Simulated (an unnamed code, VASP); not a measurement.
## One calculation of Os3N2, two programs

```
Os N
1.0
     3.20621    0.00000    0.00000
    -1.60310    2.77666    0.00000
     0.00000    0.00000    6.98675
Os N
3 2
Direct
  0.00000 0.00000 0.00000
  0.33333 0.66667 0.69971
  0.66667 0.33333 0.30029
  0.33333 0.66667 0.38020
  0.66667 0.33333 0.61980
```

Alike in both runs: functional PBE; k mesh 6 × 6 × 4; occupations gaussian, width 0.1 eV; no spin polarisation.

The unnamed code relaxed the structure, and its values are those at the end. VASP's run is a single point on that final structure, the one shown.

|  | VASP | unnamed code |
| --- | --- | --- |
| version | VASP 6.6.1 | unnamed code |
| potentials or method | VASP PAW PBE potentials, release 64 (Os, N) | scalar-relativistic, plane waves, PAW |
| plane-wave cutoff (eV) | 520 | 420 |
| valence electrons in the cell | 34 | 58 |

|  | VASP | unnamed code | unnamed code less VASP |
| --- | --- | --- | --- |
| gap on the k mesh at the Fermi level (eV) | none | none | - |
| pressure (GPa) | 2.4 | -0.1 | -2.48 |
| rms of the force components (eV/Å) | 0.088 | 0.010 | -0.0782 |

A gap of «none» marks a metal or a gap that the smearing closes. The functional is the same, so the differences come from potentials, cutoffs and numerics. VASP's potentials hold 34 valence electrons a cell and the unnamed code's 58, so a difference there can come from the potentials and not from the codes.

The k mesh is coarse, so the values compare programs but aren't converged. Spin-orbit coupling is off throughout.

Cost of the runs:

|  | unnamed code | VASP |
| --- | --- | --- |
| wall time | 45 s | not given |
| run on | 1 thread | 1 core |
| processor | Arm Neoverse V2 | virtual AMD Turin |
| launch command | `dft run input.yaml --threads 1 --pin off --max-ram 2560MiB --backend cpu --events-out ev --progress --plain --runs-dir out` | `mpirun -np 1 vasp_std > vasp.out` |

Each run was timed once on a host shared with other jobs, which can slow it. The unnamed code's time covers its whole relaxation, of 21 steps. The unnamed code was a development build.
